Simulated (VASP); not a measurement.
# C in VASP: further runs, part 3 of 3

VASP 6.6.1. The steps go on from the part before.

### 5 Electric field gradients, LDA (5.81 Å³/atom)

This run uses another cell than the first one, of 5.81 Å³/atom.

Input file INCAR:

```
SYSTEM = C
PREC = Accurate
ENCUT = 520
EDIFF = 1E-8
ISMEAR = -1
SIGMA = 0.08
LREAL = .FALSE.
LASPH = .TRUE.
NELM = 120
ALGO = Normal
ISIF = 2
LWAVE = .FALSE.
LCHARG = .FALSE.
LEFG = .TRUE.
NBANDS = 11
GGA_COMPAT = .FALSE.
```

Input file KPOINTS:

```
Automatic mesh
0
G
  20 20 20
  0 0 0
```

Input file POSCAR:

```
C
1.0
    0.0000000000      1.7981395114      1.7981395114
    1.7981395114      0.0000000000      1.7981395114
    1.7981395114      1.7981395114      0.0000000000
C
2
Direct
    0.5000000000      0.5000000000      0.5000000000
    0.7500000000      0.7500000000      0.7500000000
```

Potentials or basis: VASP PAW LDA potentials, release 64 (C).

Launch:

```bash
cat potpaw_LDA.64/C/POTCAR > POTCAR
mpirun -np 1 vasp_std > vasp.out
```

OUTCAR:

```text
SYSTEM = C
   PREC = Accurate
   ENCUT = 520
   EDIFF = 1E-8
   ISMEAR = -1
   LREAL = .FALSE.
   LASPH = .TRUE.
   NELM = 120
   ISIF = 2

 ion  position               nearest neighbor table
   1  0.500  0.500  0.500-   2 1.56   2 1.56   2 1.56   2 1.56
   2  0.750  0.750  0.750-   1 1.56   1 1.56   1 1.56   1 1.56

  LATTYP: Found a face centered cubic cell.
 ALAT       =     3.5962790228

  Lattice vectors:

 A1 = (   0.0000000000,   1.7981395114,   1.7981395114)
 A2 = (   1.7981395114,   0.0000000000,   1.7981395114)
 A3 = (   1.7981395114,   1.7981395114,   0.0000000000)

Analysis of symmetry for initial positions (statically):
=====================================================================
 Subroutine PRICEL returns:
 Original cell was already a primitive cell.

 Routine SETGRP: Setting up the symmetry group for a
 face centered cubic supercell.

 Subroutine GETGRP returns: Found 48 space group operations
 (whereof 24 operations were pure point group operations)
 out of a pool of 48 trial point group operations.

The static configuration has the point symmetry T_d .
 The point group associated with its full space group is O_h .

Analysis of symmetry for dynamics (positions and initial velocities):
=====================================================================
 Subroutine PRICEL returns:
 Original cell was already a primitive cell.

 Routine SETGRP: Setting up the symmetry group for a
 face centered cubic supercell.

 Subroutine GETGRP returns: Found 48 space group operations
 (whereof 24 operations were pure point group operations)
 out of a pool of 48 trial point group operations.

[... 480 lines left out ...]
      2      -0.7557      2.00000
      3       6.4350      2.00000
      4       7.0794      2.00000
      5      17.4633      0.00000
      6      17.7552      0.00000
      7      18.0626      0.00000
      8      24.1721      0.00000
      9      29.7817      0.00000
     10      31.8803      0.00000
     11      33.1217      0.00000

 [... further k-points ...]

------------------------ aborting loop because EDIFF is reached ----------------------------------------

  FORCE on cell =-STRESS in cart. coord.  units (eV):
  Direction    XX          YY          ZZ          XY          YZ          ZX
  --------------------------------------------------------------------------------------
  -------------------------------------------------------------------------------------
  Total       -1.5707295     -1.5707295     -1.5707295     -0.0000000      0.0000000     -0.0000000
  in kB     -216.4271974   -216.4271974   -216.4271974     -0.0000000      0.0000000     -0.0000000
  external PRESSURE =    -216.4271974 kB  Pullay stress =       0.0000000 kB

 VOLUME and BASIS-vectors are now :
 -----------------------------------------------------------------------------
  energy-cutoff  :      520.00
  volume of cell :       11.63
      direct lattice vectors                 reciprocal lattice vectors
     0.000000000  1.798139511  1.798139511    -0.278065187  0.278065187  0.278065187
     1.798139511  0.000000000  1.798139511     0.278065187 -0.278065187  0.278065187
     1.798139511  1.798139511  0.000000000     0.278065187  0.278065187 -0.278065187

 POSITION                                       TOTAL-FORCE (eV/Angst)
 -----------------------------------------------------------------------------------
      1.79814      1.79814      1.79814         0.000000      0.000000      0.000000
      2.69721      2.69721      2.69721        -0.000000     -0.000000     -0.000000
 -----------------------------------------------------------------------------------
    total drift:                                0.000000     -0.000000      0.000000

  FREE ENERGIE OF THE ION-ELECTRON SYSTEM (eV)
  ---------------------------------------------------
  free  energy   TOTEN  =       -20.2061293477 eV

  energy  without entropy=      -20.2061293476  energy(sigma->0) =      -20.20612935

 Electric field gradients (V/A^2)
---------------------------------------------------------------------
 ion       V_xx      V_yy      V_zz      V_xy      V_xz      V_yz
---------------------------------------------------------------------
   1      -0.000     0.000    -0.000     0.000     0.000     0.000
   2      -0.000    -0.000    -0.000     0.000     0.000     0.000
---------------------------------------------------------------------

 Electric field gradients after diagonalization (V/A^2)
 (convention: |V_zz| > |V_xx| > |V_yy|)
----------------------------------------------------------------------
 ion       V_xx      V_yy      V_zz     asymmetry (V_yy - V_xx)/ V_zz
----------------------------------------------------------------------
   1      -0.000    -0.000     0.000       0.000
   2      -0.000    -0.000     0.000       0.000
----------------------------------------------------------------------

           NMR quadrupolar parameters

 Cq : quadrupolar parameter    Cq=e*Q*V_zz/h
 eta: asymmetry parameters     (V_yy - V_xx)/ V_zz
 Q  : nuclear electric quadrupole moment in mb (millibarn)
----------------------------------------------------------------------
 ion       Cq(MHz)       eta       Q (mb)
----------------------------------------------------------------------
   1       0.000       0.000       1.000
   2       0.000       0.000       1.000
----------------------------------------------------------------------
```

OSZICAR:

```text
N       E                     dE             d eps       ncg     rms          rms(c)
DAV:   1    -0.160492865280E+01   -0.16049E+01   -0.47368E+03  6000   0.697E+02
DAV:   2    -0.206022593933E+02   -0.18997E+02   -0.18373E+02  7222   0.126E+02
DAV:   3    -0.209542790882E+02   -0.35202E+00   -0.35117E+00  6595   0.130E+01
DAV:   4    -0.209549183758E+02   -0.63929E-03   -0.63927E-03  6101   0.701E-01
DAV:   5    -0.209549193269E+02   -0.95106E-06   -0.95104E-06  6400   0.248E-02    0.551E+00
DAV:   6    -0.204007514603E+02    0.55417E+00   -0.29330E-01  5833   0.373E+00    0.320E+00
DAV:   7    -0.202063482186E+02    0.19440E+00   -0.35121E-01  6157   0.409E+00    0.678E-01
DAV:   8    -0.202061411771E+02    0.20704E-03   -0.89017E-03  5905   0.768E-01    0.279E-02
DAV:   9    -0.202061276884E+02    0.13489E-04   -0.34195E-05  6405   0.458E-02    0.203E-02
DAV:  10    -0.202061294357E+02   -0.17473E-05   -0.21896E-06  6196   0.120E-02    0.476E-03
DAV:  11    -0.202061293566E+02    0.79050E-07   -0.98656E-08  6325   0.233E-03    0.708E-04
DAV:  12    -0.202061293477E+02    0.89460E-08   -0.24000E-09  3640   0.444E-04
   1 F= -.20206129E+02 E0= -.20206129E+02  d E =-.108289E-09
```

stdout:

```text
POSCAR found type information on POSCAR C
 POSCAR found :  1 types and       2 ions
 scaLAPACK will be used
 LDA part: xc-table for (Slater(with rela. corr.)+CA(PZ))
 , standard interpolation
 POSCAR, INCAR and KPOINTS ok, starting setup
 FFT: planning ... GRIDC
 FFT: planning ... GRID_SOFT
 FFT: planning ... GRID
 WAVECAR not read
 entering main loop
ion   1

ion   2
```

Wall time 19 s (1 thread of Intel Xeon (Emerald Rapids), shared host); peak memory 0.13 GiB.

Results:

* Free energy: -20.2061 eV
* Pressure: -21.6 GPa
* Band gap on the k mesh: 4.04 eV (least direct gap 5.47 eV)
* Largest electric field gradient by atom: under 0.05 V/Å² on every atom

Levels at points of the mesh, in eV from the valence-band top:
```tsv
k point	band 1	band 2	band 3	band 4	band 5	band 6	band 7	band 8	band 9
(0.00, 0.00, 0.00)	-20.99	0.00	0.00	0.00	5.47	5.47	5.47	13.00	18.68
(0.50, 0.00, 0.00)	-15.29	-13.09	-2.73	-2.73	8.28	8.28	8.68	15.18	21.17
(0.50, 0.50, 0.00)	-12.44	-12.44	-6.14	-6.14	4.65	4.65	16.26	16.26	22.48
```

Caveat: the cell stands under tension. A k mesh can miss the band edges.

### 6 Summary

| potentials or basis | cell | cutoff (eV) | gap on the mesh (eV) | pressure (GPa) |
| --- | --- | --- | --- | --- |
| VASP PAW LDA potentials, release 64 (C_h) | a = 2.497, b = 2.497, c = 2.522 Å, angles 59.7, 59.7, 60.7°, 2 atoms | 1000 | 3.63 | -3.3 |
| VASP PAW LDA potentials, release 64 (C_h) | a = 2.539 Å, angles 60.0°, 2 atoms | 1000 | 4.06 | -20.2 |
| VASP PAW LDA potentials, release 64 (C_h) | a = 2.560 Å, angles 58.0°, 2 atoms | 1000 | 3.99 | -10.8 |
| VASP PAW LDA potentials, release 64 (C) | a = 2.543 Å, angles 60.0°, 2 atoms | 520 | 4.04 | -21.6 |

Alike in all rows: task electric field gradients; level LDA; no spin polarisation; k mesh 20 × 20 × 20; smearing fermi-dirac 0.08 eV.

Caveats: the cell stands under tension (at least some runs); the stress differs along the axes, from -10 to 9 GPa (at least some runs).

Absolute energies hang on the potentials; compare differences alone.
